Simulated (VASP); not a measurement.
# B2O (P-3m1) in VASP: notebook, part 2 of 3

VASP 6.6.1. The steps go on from the part before.

**3. Single point, PBE+D3(BJ) (atoms shifted along a free coordinate)**

INCAR reads:

```
PREC = Accurate ; ENCUT = 520
EDIFF = 1E-6 ; ISMEAR = 0
SIGMA = 0.15 ; LREAL = False
LASPH = True ; NELM = 80
ALGO = Normal ; ISIF = 2
LWAVE = False ; LCHARG = False
GGA = PE ; IVDW = 12
NBANDS = 21
```

KPOINTS reads:

```
Automatic mesh
0
Gamma
  18 18 4
```

POSCAR reads:

```
B2O
1.0
    2.4971787081      0.0000000000      0.0000000000
   -1.2485893540      2.1626201990      0.0000000000
    0.0000000000      0.0000000000      9.4936548633
B O
4 2
Direct
    0.0000000000      0.0000000000      0.4099026039
    0.0000000000      0.0000000000      0.5900973961
    0.6666666667      0.3333333333      0.0137226966
    0.3333333333      0.6666666667      0.9862773034
    0.6666666667      0.3333333333      0.3525784977
    0.3333333333      0.6666666667      0.6474215023
```

Potentials or basis: VASP PAW PBE potentials, release 64 (B, O).

Launch:

```sh
$ cat potpaw_PBE.64/B/POTCAR potpaw_PBE.64/O/POTCAR > POTCAR
$ mpirun -np 1 vasp_std > vasp.out
```

OUTCAR:

```text
PREC = Accurate
   ENCUT = 520
   EDIFF = 1E-6
   ISMEAR = 0
   LREAL = False
   LASPH = True
   NELM = 80
   ISIF = 2
   GGA = PE
   IVDW = 12
 IVDW          = 12

 ion  position               nearest neighbor table
   1  0.000  0.000  0.410-   5 1.54   5 1.54   5 1.54   2 1.71
   2  0.000  0.000  0.590-   6 1.54   6 1.54   6 1.54   1 1.71
   3  0.667  0.333  0.014-   4 1.47   4 1.47   4 1.47
   4  0.333  0.667  0.986-   3 1.47   3 1.47   3 1.47
   5  0.667  0.333  0.353-   1 1.54   1 1.54   1 1.54
   6  0.333  0.667  0.647-   2 1.54   2 1.54   2 1.54

  LATTYP: Found a hexagonal cell.
 ALAT       =     2.4971787081
 C/A-ratio  =     3.8017522865

  Lattice vectors:

 A1 = (   2.4971787081,   0.0000000000,   0.0000000000)
 A2 = (  -1.2485893540,   2.1626201990,   0.0000000000)
 A3 = (   0.0000000000,   0.0000000000,   9.4936548633)

Analysis of symmetry for initial positions (statically):
=====================================================================
 Subroutine PRICEL returns:
 Original cell was already a primitive cell.

 Routine SETGRP: Setting up the symmetry group for a
 hexagonal supercell.

 Subroutine GETGRP returns: Found 12 space group operations
 (whereof 12 operations were pure point group operations)
 out of a pool of 24 trial point group operations.

The static configuration has the point symmetry D_3d.

Analysis of symmetry for dynamics (positions and initial velocities):
=====================================================================
 Subroutine PRICEL returns:
 Original cell was already a primitive cell.

 Routine SETGRP: Setting up the symmetry group for a
 hexagonal supercell.

 Subroutine GETGRP returns: Found 12 space group operations
 (whereof 12 operations were pure point group operations)
 out of a pool of 24 trial point group operations.

The dynamic configuration has the point symmetry D_3d.

 Subroutine INISYM returns: Found 12 space group operations
 (whereof 12 operations are pure point group operations),
 and found     1 'primitive' translations

----------------------------------------------------------------------------------------

                                     Primitive cell

  volume of cell :      51.2700

  direct lattice vectors                    reciprocal lattice vectors
     2.497178708  0.000000000  0.000000000     0.400451917  0.231201022  0.000000000
    -1.248589354  2.162620199  0.000000000     0.000000000  0.462402044  0.000000000
     0.000000000  0.000000000  9.493654863     0.000000000  0.000000000  0.105333511

  length of vectors
     2.497178708  2.497178708  9.493654863     0.462402044  0.462402044  0.105333511

  position of ions in fractional coordinates (direct lattice)
     0.000000000  0.000000000  0.409902604
     0.000000000  0.000000000  0.590097396
     0.666666667  0.333333333  0.013722697
     0.333333333  0.666666667  0.986277303
     0.666666667  0.333333333  0.352578498
     0.333333333  0.666666667  0.647421502

[... 29 lines left out ...]

 Subroutine IBZKPT returns following result:
 ===========================================

 Found    138 irreducible k-points:

 Following reciprocal coordinates:
            Coordinates               Weight
  0.000000  0.000000  0.000000      1.000000
  0.055556  0.000000  0.000000      6.000000
  0.111111  0.000000  0.000000      6.000000
  0.166667  0.000000  0.000000      6.000000
  0.222222  0.000000  0.000000      6.000000
  0.277778  0.000000  0.000000      6.000000
[... 16 lines left out ...]
  0.333333  0.111111  0.000000     12.000000
  0.388889  0.111111  0.000000     12.000000
 [... further k-points ...]
   k-points           NKPTS =    138   k-points in BZ     NKDIM =    138   number of bands    NBANDS=     21
   number of dos      NEDOS =    301   number of ions     NIONS =      6
   total plane-waves  NPLWV =  28800
   dimension x,y,z NGX =    20 NGY =   20 NGZ =   72
   dimension x,y,z NGXF=    40 NGYF=   40 NGZF=  144
   ions per type =               4   2
   NGX,Y,Z   is equivalent  to a cutoff of  13.31, 13.31, 12.61 a.u.
   NGXF,Y,Z  is equivalent  to a cutoff of  26.63, 26.63, 25.22 a.u.
 SYSTEM =  unknown system
   PREC   = accura    normal or accurate (medium, high low for compatibility)
   ISTART =      0    job   : 0-new  1-cont  2-samecut
   ICHARG =      2    charge: 1-file 2-atom 10-const
   ISPIN  =      1    spin polarized calculation?
   LNONCOLLINEAR =      F non collinear calculations
   LSORBIT =      F    spin-orbit coupling
   LASPH  =      T    aspherical Exc in radial PAW
   ENCUT  =  520.0 eV  38.22 Ry    6.18 a.u.   4.64  4.64 17.65*2*pi/ulx,y,z
   NELM   =     80;   NELMIN=  2; NELMDL= -5     # of ELM steps
   EDIFF  = 0.1E-05   stopping-criterion for ELM
   LREAL  =      F    real-space projection
   EDIFFG = 0.1E-04   stopping-criterion for IOM
   NSW    =      0    number of steps for IOM
   IBRION =     -1    ionic relax: 0-MD 1-quasi-New 2-CG
   NFREE  =      0    steps in history (QN), initial steepest desc. (CG)
   ISIF   =      2    stress and relaxation
   ISYM   =      2    0-nonsym 1-usesym 2-fastsym
   POTIM  = 0.5000    time-step for ionic-motion
   TEBEG  =    0.0;   TEEND  =   0.0 temperature during run
   PSTRESS=    0.0 pullay stress
   NELECT =      24.0000    total number of electrons
   NUPDOWN=      -1.0000    fix difference up-down
   EMIN   =  10.00;   EMAX   =-10.00  energy-range for DOS
   EFERMI =   0.00;   METHOD = LEGACY
   ISMEAR =     0;   SIGMA  =   0.15  broadening in eV -4-tet -1-fermi 0-gaus
   EFERMI_NEDOS =   21; number of points for ismear=-14 and -15
   IALGO  =     38    algorithm
   IMIX   =      4    mixing-type and parameters
     AMIX     =   0.40;   BMIX     =  1.00
     AMIX_MAG =   1.60;   BMIX_MAG =  1.00
  volume/ion in A,a.u.               =       8.55        57.66
  Fermi-wavevector in a.u.,A,eV,Ry     =   1.271132  2.402092 21.983990  1.615778
  Thomas-Fermi vector in A             =   2.404082
   LORBIT       =      0    0 simple, 1 ext, 2 COOP (PROOUT), +10 PAW based schemes
   GGA     = PE    functional components
   LHFCALC =     F    Hartree Fock is set to
   AEXX    =    0.0000 exact exchange contribution
   IVDW    =    12    specifies the selected vdW correction
   LEPSILON=     F    determine dielectric tensor
   LRPA    =     F    only Hartree local field effects (RPA)
 non-spin polarized calculation
 Gauss-broadening in eV      SIGMA  =   0.15
  energy-cutoff  :      520.00
  volume of cell :       51.27
 maximum number of plane-waves:      1409
 NGX is ok and might be reduce to    20

 number of electron      23.9999997 magnetization

 Free energy of the ion-electron system (eV)
  ---------------------------------------------------
  ext. energy  EPLUGINS =         0.00000000
  ---------------------------------------------------
  free energy    TOTEN  =       -38.98741822 eV

  energy without entropy =      -38.97302305  energy(sigma->0) =      -38.98022063

 E-fermi :   4.1408     XC(G=0): -10.3480

 val. band max:        4.0917424458   @ k =   0.3889   0.0000   0.2500
 cond. band min:       4.1446216315   @ k =   0.2222   0.2222   0.0000
 fundamental gap:      0.0528791857
 Fermi energy:         4.1407786242

 k-point     1 :       0.0000    0.0000    0.0000
  band No.  band energies     occupation
      1     -20.0773      2.00000
      2     -19.4778      2.00000
      3      -8.3646      2.00000
      4      -6.7840      2.00000
      5      -2.4434      2.00000
      6      -1.1525      2.00000
[... 565 lines left out ...]
     20      15.9686      0.00000
     21      16.7370      0.00000

 [... further k-points ...]

------------------------ aborting loop because EDIFF is reached ----------------------------------------

 Edisp (eV)   -0.84294

 E8    (eV) :    -0.2571

  FORCE on cell =-STRESS in cart. coord.  units (eV):
  Direction    XX          YY          ZZ          XY          YZ          ZX
  --------------------------------------------------------------------------------------
  -------------------------------------------------------------------------------------
  Total      10.48498    10.48498     2.15315     0.00000    -0.00000     0.00000
  in kB     327.65354   327.65354    67.28561     0.00000    -0.00000     0.00000
  external pressure =      240.86 kB  Pullay stress =        0.00 kB

 VOLUME and BASIS-vectors are now :
 -----------------------------------------------------------------------------
  energy-cutoff  :      520.00
  volume of cell :       51.27
      direct lattice vectors                 reciprocal lattice vectors
     2.497178708  0.000000000  0.000000000     0.400451917  0.231201022  0.000000000
    -1.248589354  2.162620199  0.000000000     0.000000000  0.462402044  0.000000000
     0.000000000  0.000000000  9.493654863     0.000000000  0.000000000  0.105333511

 POSITION                                       TOTAL-FORCE (eV/Angst)
 -----------------------------------------------------------------------------------
      0.00000      0.00000      3.89147         0.000000     -0.000000     -0.138981
      0.00000      0.00000      5.60218         0.000000      0.000000      0.138981
      1.24859      0.72087      0.13028         0.000000      0.000000      1.663704
     -0.00000      1.44175      9.36338         0.000000     -0.000000     -1.663704
      1.24859      0.72087      3.34726         0.000000     -0.000000     -0.565766
     -0.00000      1.44175      6.14640        -0.000000      0.000000      0.565766
 -----------------------------------------------------------------------------------
    total drift:                                0.000000     -0.000000      0.000000

  FREE ENERGIE OF THE ION-ELECTRON SYSTEM (eV)
  ---------------------------------------------------
  free  energy   TOTEN  =       -39.8303598093 eV

  energy  without entropy=      -39.8159646317  energy(sigma->0) =      -39.82316222
```

stdout:

```text
POSCAR found type information on POSCAR B O
 POSCAR found :  2 types and       6 ions
 scaLAPACK will be used
 LDA part: xc-table for (Slater+PW92), standard interpolation
 POSCAR, INCAR and KPOINTS ok, starting setup
 FFT: planning ... GRIDC
 FFT: planning ... GRID_SOFT
 FFT: planning ... GRID
 WAVECAR not read
 entering main loop
```

Wall time 3.7 min (1 thread of Intel Xeon 8481C, shared host); peak memory 0.27 GiB.

Results:

```yaml
Free_energy: -39.8304 eV
Pressure: 24.1 GPa
Largest_force: 1.664 eV/Å
Band_gap_on_the_k_mesh: zero (bands 12 and 13 overlap by 4.14 eV)
Dispersion_energy_per_atom: -0.140 eV
```

Forces on the atoms (eV/Å):
```
B    0.000  0.000 -0.139
B    0.000  0.000  0.139
B    0.000  0.000  1.664
B    0.000  0.000 -1.664
O    0.000  0.000 -0.566
O    0.000  0.000  0.566
```

Levels at points of the mesh, in eV from the Fermi level:
```csv
k point,band 8,band 9,band 10,band 11,band 12,band 13,band 14,band 15,band 16,band 17
"(0.00, 0.00, 0.00)",-5.19,-5.19,-4.14,-1.42,3.48,3.48,5.66,5.70,6.99,6.99
"(0.50, 0.00, 0.00)",-6.69,-6.04,-5.99,-2.71,-0.43,1.48,3.07,4.69,5.81,9.04
"(0.00, 0.00, 0.50)",-5.19,-5.19,-4.50,-1.14,3.48,3.48,5.10,6.28,6.85,6.99
"(0.50, 0.00, 0.50)",-6.67,-6.04,-6.02,-2.69,-0.43,1.43,3.21,4.50,5.87,9.04
```

Caveat: the cell differs from its parent crystal (atoms shifted along a free coordinate); the stress differs along the axes, from 7 to 33 GPa; forces of over 1 eV/Å act on the atoms, so gaps and moduli don't describe the material at rest.

**4. Single point, PBE+D3(BJ) (atoms shifted along a free coordinate)**

INCAR reads:

```
PREC = Accurate ; ENCUT = 520
EDIFF = 1E-6 ; ISMEAR = 0
SIGMA = 0.15 ; LREAL = F
LASPH = T ; NELM = 80
ALGO = Normal ; ISIF = 2
LWAVE = F ; LCHARG = F
GGA = PE ; IVDW = 12
NBANDS = 21
```

KPOINTS reads:

```
regular mesh
0
Gamma
  18 18 4
```

POSCAR reads:

```
B2O
1.0
    2.6592436964      0.0000000000      0.0000000000
   -1.3296218482      2.3029725959      0.0000000000
    0.0000000000      0.0000000000     10.1097858032
B O
4 2
Direct
    0.0000000000      0.0000000000      0.4099026039
    0.0000000000      0.0000000000      0.5900973961
    0.6666666667      0.3333333333      0.0098167991
    0.3333333333      0.6666666667      0.9901832009
    0.6666666667      0.3333333333      0.3525784977
    0.3333333333      0.6666666667      0.6474215023
```

Potentials or basis: VASP PAW PBE potentials, release 64 (B, O).

Launch:

```sh
$ cat potpaw_PBE.64/B/POTCAR potpaw_PBE.64/O/POTCAR > POTCAR
$ mpirun -np 1 vasp_std > vasp.out
```

OUTCAR:

```text
PREC = Accurate
   ENCUT = 520
   EDIFF = 1E-6
   ISMEAR = 0
   LREAL = F
   LASPH = T
   NELM = 80
   ISIF = 2
   GGA = PE
   IVDW = 12
 IVDW          = 12

 ion  position               nearest neighbor table
   1  0.000  0.000  0.410-   5 1.64   5 1.64   5 1.64   2 1.82
   2  0.000  0.000  0.590-   6 1.64   6 1.64   6 1.64   1 1.82
   3  0.667  0.333  0.010-   4 1.55   4 1.55   4 1.55
   4  0.333  0.667  0.990-   3 1.55   3 1.55   3 1.55
   5  0.667  0.333  0.353-   1 1.64   1 1.64   1 1.64
   6  0.333  0.667  0.647-   2 1.64   2 1.64   2 1.64

  LATTYP: Found a hexagonal cell.
 ALAT       =     2.6592436964
 C/A-ratio  =     3.8017522865

  Lattice vectors:

 A1 = (   2.6592436964,   0.0000000000,   0.0000000000)
 A2 = (  -1.3296218482,   2.3029725959,   0.0000000000)
 A3 = (   0.0000000000,   0.0000000000,  10.1097858032)

Analysis of symmetry for initial positions (statically):
=====================================================================
 Subroutine PRICEL returns:
 Original cell was already a primitive cell.
[... 181 lines left out ...]
 cond. band min:       2.6813764935   @ k =  -0.0556   0.3333   0.2500
 fundamental gap:      0.1789612907
 Fermi energy:         2.5818111853

 k-point     1 :       0.0000    0.0000    0.0000
  band No.  band energies     occupation
      1     -19.9191      2.00000
      2     -19.5105      2.00000
      3      -8.8613      2.00000
      4      -7.0543      2.00000
      5      -3.0343      2.00000
      6      -2.2666      2.00000
[... 565 lines left out ...]
     20      12.7994      0.00000
     21      13.4442      0.00000

 [... further k-points ...]

------------------------ aborting loop because EDIFF is reached ----------------------------------------

 Edisp (eV)   -0.70704

 E8    (eV) :    -0.2160

  FORCE on cell =-STRESS in cart. coord.  units (eV):
  Direction    XX          YY          ZZ          XY          YZ          ZX
  --------------------------------------------------------------------------------------
  -------------------------------------------------------------------------------------
  Total      -2.91635    -2.91635    -3.44511     0.00000     0.00000     0.00000
  in kB     -75.46776   -75.46776   -89.15066     0.00000     0.00000     0.00000
  external pressure =      -80.03 kB  Pullay stress =        0.00 kB

 VOLUME and BASIS-vectors are now :
 -----------------------------------------------------------------------------
  energy-cutoff  :      520.00
  volume of cell :       61.91
      direct lattice vectors                 reciprocal lattice vectors
     2.659243696  0.000000000  0.000000000     0.376046769  0.217110703  0.000000000
    -1.329621848  2.302972596  0.000000000     0.000000000  0.434221407  0.000000000
     0.000000000  0.000000000 10.109785803     0.000000000  0.000000000  0.098914064

 POSITION                                       TOTAL-FORCE (eV/Angst)
 -----------------------------------------------------------------------------------
      0.00000      0.00000      4.14403        -0.000000     -0.000000      0.230478
      0.00000      0.00000      5.96576         0.000000      0.000000     -0.230478
      1.32962      0.76766      0.09925         0.000000      0.000000      0.033113
     -0.00000      1.53532     10.01054         0.000000      0.000000     -0.033113
      1.32962      0.76766      3.56449         0.000000      0.000000      0.911719
     -0.00000      1.53532      6.54529        -0.000000     -0.000000     -0.911719
 -----------------------------------------------------------------------------------
    total drift:                                0.000000     -0.000000      0.000000

  FREE ENERGIE OF THE ION-ELECTRON SYSTEM (eV)
  ---------------------------------------------------
  free  energy   TOTEN  =       -40.1646855885 eV

  energy  without entropy=      -40.1582503263  energy(sigma->0) =      -40.16146796
```

It took 3.7 min on 1 thread of Intel Xeon 8481C, shared host; peak memory 0.27 GiB.

Results:

| Quantity | Value |
| --- | --- |
| Free energy | -40.1647 eV |
| Pressure | -8.0 GPa |
| Largest force | 0.912 eV/Å |
| Band gap on the k mesh | zero (bands 12 and 13 overlap by 3.40 eV) |
| Dispersion energy per atom | -0.118 eV |

Forces on the atoms (eV/Å):
```
B    0.000  0.000  0.230
B    0.000  0.000 -0.230
B    0.000  0.000  0.033
B    0.000  0.000 -0.033
O    0.000  0.000  0.912
O    0.000  0.000 -0.912
```

Caveat: the cell differs from its parent crystal (atoms shifted along a free coordinate); the cell stands under tension.

[end of part 2 of 3]

The gap in the log of VASP goes by the Fermi energy; the results here count the filled bands.